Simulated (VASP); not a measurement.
CaF2:

```
Ca F
1.0
     5.92910    0.00000    0.00000
     0.00000    3.56362    0.00000
     0.00000    0.00000    6.99178
Ca F
4 8
Direct
  0.24907 0.25000 0.88814
  0.75093 0.75000 0.11186
  0.74907 0.25000 0.61186
  0.25093 0.75000 0.38814
  0.47858 0.25000 0.16574
  0.52142 0.75000 0.83426
  0.97858 0.25000 0.33426
  0.02142 0.75000 0.66574
  0.64349 0.75000 0.42648
  0.35651 0.25000 0.57352
  0.14349 0.75000 0.07352
  0.85651 0.25000 0.92648
```

Base run:

| Property | Result |
| --- | --- |
| Program | VASP 6.6.1 |
| Functional | r2SCAN |
| Potentials or basis | VASP PAW PBE potentials, release 64 (Ca_sv, F) |
| Cutoff | 520 eV |
| k mesh | 4 × 6 × 3 |
| Occupations | fermi-dirac, width 0.02 eV |
| Spin | no spin polarisation |

Its results: band gap on the k mesh 8.68 eV, direct; pressure 0.2 GPa; largest force 0.018 eV/Å.

Q: The run is repeated on the same cell with these changes: functional from r2SCAN to PBE. What comes out?

A: Band gap on the k mesh 7.79 eV, direct; pressure 3.7 GPa; largest force 0.021 eV/Å.

r2SCAN gives the wider gap, since meta-GGAs in the generalised Kohn-Sham scheme recover part of the derivative discontinuity.

Caveats: the PAW data sets were made with another functional, which shifts forces and pressure a little (some runs).

A k mesh can miss the band edges.

Run times: of two timed runs behind this (inputs of 12 atoms), the shorter needed 3 min of wall time and the longer 7.5 min, on one MPI rank of Intel Xeon 6975P-C (Granite Rapids). Launch command: `mpirun -np 1 vasp_std > vasp.out`. The hosts were shared, so the times are rough.
